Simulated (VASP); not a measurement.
# SiO2 in VASP: a series of runs, part 2 of 2

VASP 6.6.1.

## (4) Relaxation of cell and atoms, PBEsol

This run uses another cell than the first one, of 12.63 Å³/atom.

INCAR

```
SYSTEM = SiO2
PREC     = Accurate       ! precision mode
ENCUT    = 600            ! plane-wave cutoff, eV
EDIFF    = 1E-7           ! SCF threshold, eV
ISMEAR   = -1             ! smearing method
SIGMA    = 0.03           ! smearing width, eV
LREAL    = .FALSE.        ! projectors in reciprocal space
LASPH    = .TRUE.         ! aspherical terms in the spheres
NELM     = 120            ! most SCF steps
ALGO     = Normal         ! electronic algorithm
ISIF     = 3              ! what is computed and relaxed
LWAVE    = .FALSE.        ! write WAVECAR
LCHARG   = .FALSE.        ! write CHGCAR
GGA      = PS             ! functional
IBRION   = 2              ! ionic algorithm
NSW      = 100            ! ionic steps
EDIFFG   = -0.01          ! ionic threshold
GGA_COMPAT= .FALSE.      
NELMIN   = 4
```

KPOINTS

```
Automatic mesh
0
G
  6 6 4
  0 0 0
```

POSCAR

```
SiO2
1.0
    4.9149661767      0.0000000000      0.0000000000
   -2.4574830884      4.2564855678      0.0000000000
    0.0000000000      0.0000000000      5.4313011400
Si O
3 6
Direct
    0.5310885900      0.5310885900      0.0000000000
    0.0000000000      0.4689114100      0.6666666700
    0.4689114100      0.0000000000      0.3333333300
    0.2692231100      0.4133942900      0.7848909800
    0.5866057100      0.8558288200      0.1182243100
    0.1441711800      0.7307768900      0.4515576500
    0.4133942900      0.2692231100      0.2151090200
    0.7307768900      0.1441711800      0.5484423500
    0.8558288200      0.5866057100      0.8817756900
```

Run with:

```bash
$ cat potpaw_PBE.64/Si/POTCAR potpaw_PBE.64/O/POTCAR > POTCAR
$ mpirun -np 1 vasp_std > vasp.out
```

Wall time 8.7 min (1 thread of Oxide Virtual Turin-like, shared host); peak memory 0.27 GiB.

It converged, with:

| Quantity | Value |
| --- | --- |
| Free energy | -74.0251 eV |
| Relaxed volume | 12.79 Å³/atom |
| Relaxed cell | a = 4.943 Å, b = 4.943 Å, c = 5.441 Å, α = 90.00°, β = 90.00°, γ = 120.00° |
| Space group after relaxing (to 0.1 Å) | P3_121 (No. 152) |
| Energy gained by relaxing | 1.9 meV/atom |
| Ionic steps | 6 |
| Pressure after relaxing | 0.1 GPa |
| Largest force after relaxing | 0.005 eV/Å |
| Band gap on the k mesh | 5.72 eV (least direct gap 6.03 eV) |

Forces in eV/Å, atoms in the order of the input:
```
Si   0.001  0.003  0.000
Si   0.001 -0.003  0.000
Si  -0.003  0.000  0.000
O   -0.004  0.004  0.000
O   -0.001 -0.005  0.000
O    0.005  0.001  0.000
O    0.005 -0.001  0.000
O   -0.001  0.005  0.000
O   -0.004 -0.004  0.000
```

Step by step:
```
step  energy change (eV)  largest force (eV/Å)  pressure (GPa)  volume (Å³)
   1              0.0000                0.1976            2.98       113.63
   2              0.0188                0.2656           -4.13       117.54
   3             -0.0167                0.0143           -0.03       115.19
   4             -0.0167                0.0158            0.02       115.16
   5             -0.0168                0.0112            0.03       115.15
   6             -0.0170                0.0053            0.06       115.11
```

Final structure:
```cif
data_structure
_symmetry_space_group_name_H-M 'P 1'
_symmetry_Int_Tables_number 1
_cell_length_a 4.9426
_cell_length_b 4.9426
_cell_length_c 5.4409
_cell_angle_alpha 90.000
_cell_angle_beta 90.000
_cell_angle_gamma 120.000
_cell_volume 115.11
loop_
_atom_site_label
_atom_site_type_symbol
_atom_site_fract_x
_atom_site_fract_y
_atom_site_fract_z
_atom_site_occupancy
Si1 Si 0.53077 0.53077 0.00000 1
Si2 Si 0.00000 0.46923 0.66667 1
Si3 Si 0.46923 0.00000 0.33333 1
O1 O 0.26868 0.41234 0.78438 1
O2 O 0.58766 0.85634 0.11772 1
O3 O 0.14366 0.73132 0.45105 1
O4 O 0.41234 0.26868 0.21562 1
O5 O 0.73132 0.14366 0.54895 1
O6 O 0.85634 0.58766 0.88228 1
```

Levels at points of the mesh, in eV from the valence-band top:
```
           k point  band 20  band 21  band 22  band 23  band 24  band 25  band 26  band 27  band 28  band 29
(0.00, 0.00, 0.00)    -1.00    -1.00    -0.71    -0.31    -0.31     5.72     9.04     9.04     9.51     9.51
(0.50, 0.00, 0.00)    -1.09    -1.01    -0.76    -0.27    -0.04     7.95     8.73     9.39     9.42    10.28
(0.00, 0.00, 0.50)    -1.50    -1.21    -0.23    -0.23    -0.09     7.67     7.67     8.81     9.45     9.45
(0.50, 0.00, 0.50)    -1.12    -0.87    -0.84    -0.59    -0.18     8.54     9.06     9.40     9.58     9.97
```

Caveat: the PAW data sets were made with another functional, which shifts forces and pressure a little. A k mesh can miss the band edges.

## (5) Single point, PBEsol

INCAR

```
PREC = Accurate ; ENCUT = 600
EDIFF = 1E-6 ; ISMEAR = -1
SIGMA = 0.05 ; LREAL = False
LASPH = True ; NELM = 120
ALGO = Normal ; ISIF = 2
LWAVE = False ; LCHARG = False
GGA = PS ; NBANDS = 63
GGA_COMPAT = False
```

KPOINTS

```
regular mesh
0
Gamma
  4 4 4
```

POSCAR

```
SiO2
1.0
    4.9495632218      0.0007546056      0.0001836542
   -4.9482469533      8.5704481699      0.0004126391
    0.0001996490      0.0003803042      5.4411027508
Si O
6 12
Direct
    0.5271328782      0.2644359767     -0.0010950052
   -0.0023672614      0.2348565589      0.6655850865
    0.4681989752     -0.0003200081      0.3322367593
    0.5272695392      0.7644708196     -0.0010931814
   -0.0023008743      0.7348182941      0.6655858274
    0.4682107149      0.4996916991      0.3323125652
    0.2643039004      0.2058811982      0.7846477771
    0.5850351808      0.4268122493      0.1177923445
    0.1435742659      0.3663268926      0.4513081955
    0.4102229754      0.1331030950      0.2134010688
    0.7309995158      0.0725413676      0.5465172700
    0.8516939831      0.2933314919      0.8798647924
    0.2643242992      0.7058387633      0.7847294909
    0.5851799411      0.9268678033      0.1177193303
    0.1436509060      0.8662321958      0.4512276590
    0.4104840096      0.6331958314      0.2134841113
    0.7310328574      0.5724804190      0.5465920634
    0.8517858313      0.7933657247      0.8797805156
```

Run with:

```bash
$ cat potpaw_PBE.64/Si/POTCAR potpaw_PBE.64/O/POTCAR > POTCAR
$ mpirun -np 1 vasp_std > vasp.out
```

Run time: 35 min. Hardware: 1 thread of Oxide Virtual Turin-like, shared host; peak memory 0.6 GiB.

Results (log left out):

| Property | Result |
| --- | --- |
| Free energy | -148.0591 eV |
| Pressure | 0.4 GPa |
| Largest force | 0.018 eV/Å |
| Band gap on the k mesh | 5.73 eV |

Forces on the atoms (eV/Å):
```
Si   0.008  0.014  0.000
Si   0.008 -0.013  0.000
Si  -0.016  0.000  0.000
Si   0.008  0.013  0.000
Si   0.008 -0.013  0.000
Si  -0.015  0.000  0.000
O    0.013 -0.008 -0.008
O    0.001  0.016 -0.008
O   -0.014 -0.008 -0.008
O   -0.014  0.007  0.008
O    0.000 -0.016  0.008
O    0.013  0.008  0.008
O    0.013 -0.008 -0.008
O    0.000  0.016 -0.008
O   -0.014 -0.008 -0.008
O   -0.014  0.007  0.008
O    0.000 -0.016  0.008
O    0.014  0.008  0.009
```

Levels at points of the mesh, in eV from the valence-band top:
| k point | band 44 | band 45 | band 46 | band 47 | band 48 | band 49 | band 50 | band 51 | band 52 | band 53 |
| --- | --- | --- | --- | --- | --- | --- | --- | --- | --- | --- |
| (0.00, 0.00, 0.00) | -0.68 | -0.31 | -0.31 | -0.26 | -0.03 | 5.73 | 7.95 | 8.73 | 9.05 | 9.05 |
| (0.50, 0.00, 0.00) | -0.76 | -0.26 | -0.26 | -0.03 | -0.03 | 7.95 | 7.95 | 8.73 | 8.73 | 9.41 |
| (0.00, 0.50, 0.00) | -0.82 | -0.23 | -0.23 | -0.15 | -0.15 | 6.61 | 6.61 | 9.02 | 9.02 | 9.09 |
| (0.50, 0.50, 0.00) | -0.63 | -0.30 | -0.30 | -0.02 | -0.02 | 7.83 | 7.83 | 9.10 | 9.10 | 9.15 |
| (0.00, 0.00, 0.50) | -0.59 | -0.21 | -0.21 | -0.18 | -0.08 | 7.68 | 7.68 | 8.56 | 8.79 | 9.08 |
| (0.50, 0.00, 0.50) | -0.83 | -0.59 | -0.59 | -0.18 | -0.18 | 8.56 | 8.56 | 9.08 | 9.08 | 9.39 |
| (0.00, 0.50, 0.50) | -0.44 | -0.41 | -0.41 | -0.14 | -0.14 | 8.04 | 8.04 | 8.20 | 8.20 | 9.10 |
| (0.50, 0.50, 0.50) | -0.71 | -0.54 | -0.54 | -0.38 | -0.38 | 8.49 | 8.49 | 9.05 | 9.05 | 9.39 |

Caveat: the PAW data sets were made with another functional, which shifts forces and pressure a little.

## (6) Summary

```csv
task,level,cell,k mesh,cutoff (eV),smearing,gap on the mesh (eV),pressure (GPa),largest force (eV/Å)
single point,PBEsol,"a = 4.948, b = 4.948, c = 5.442 Å, angles 90.0, 90.0, 120.0°, 9 atoms, atomic positions A",6 × 6 × 4,600,fermi-dirac 0.03 eV,5.72,0.4,0.02
single point,r2SCAN+rVV10,"a = 4.868, b = 4.868, c = 5.377 Å, angles 90.0, 90.0, 120.0°, 9 atoms, atomic positions B",6 × 6 × 4,660,fermi-dirac 0.03 eV,6.60,0.0,0.02
relaxation of cell and atoms,PBEsol,"relaxed from a = 4.915, b = 4.915, c = 5.431 Å, angles 90.0, 90.0, 120.0°, 9 atoms, atomic positions C",6 × 6 × 4,600,fermi-dirac 0.03 eV,5.72,0.1,0.01
single point,PBEsol,"a = 4.950, b = 9.896, c = 5.441 Å, angles 90.0, 90.0, 120.0°, 18 atoms, atomic positions D",4 × 4 × 4,600,fermi-dirac 0.05 eV,5.73,0.4,0.02
```

Alike in all rows: potentials or basis VASP PAW PBE potentials, release 64 (Si, O); no spin polarisation.

Caveats: the PAW data sets were made with another functional, which shifts forces and pressure a little.

Absolute energies hang on the potentials; compare differences alone.
